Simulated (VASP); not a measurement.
## Mg2NCl: single point with PBE

Mg2NCl:

```
Mg N Cl
1.0
     1.62471    0.89651    6.00298
    -1.69662    1.02106    6.00298
     0.07191   -1.91757    6.00298
Mg N Cl
2 1 1
Cartesian
  0.0000 0.0000 4.0127
  0.0000 0.0000 13.9963
  0.0000 0.0000 9.0045
  0.0000 0.0000 0.0000
```

This cell differs from its parent crystal: strain -0.0750 x Voigt [0, 0, 0, 0, 0, 1].

- Program: VASP 6.6.1
- Task: single point
- Functional: PBE
- Potentials or basis: VASP PAW PBE potentials, release 64 (Mg, N, Cl)
- Cutoff: 520 eV
- k mesh: 9 × 9 × 9
- Occupations: gaussian, width 0.05 eV
- Spin: no spin polarisation

```json
{
  "Pressure": "0.0 GPa",
  "Largest force": "0.069 eV/Å",
  "Band gap on the k mesh": "1.96 eV"
}
```

Forces in eV/Å, atoms in the order of the input:
```
Mg  -0.055  0.035 -0.023
Mg   0.055 -0.035  0.023
N    0.000  0.000  0.000
Cl   0.000  0.000  0.000
```

Stress tensor (GPa, compression positive):
```
-0.20  6.06 -1.08
 6.06  0.49  0.24
-1.08  0.24 -0.14
```

Levels at points of the mesh, in eV from the valence-band top:
| k point | band 4 | band 5 | band 6 | band 7 | band 8 | band 9 | band 10 | band 11 | band 12 | band 13 |
| --- | --- | --- | --- | --- | --- | --- | --- | --- | --- | --- |
| (0.00, 0.00, 0.00) | -2.76 | -2.39 | -1.23 | -0.38 | 0.00 | 1.96 | 5.07 | 8.11 | 8.58 | 8.77 |

It took 5.7 min on 1 thread of Intel(R) Xeon(R) 6975P-C (Granite Rapids) (shared host), peak memory 0.58 GiB.

Caveat: the cell differs from its parent crystal (strain -0.0750 x Voigt [0, 0, 0, 0, 0, 1]). A k mesh can miss the band edges.
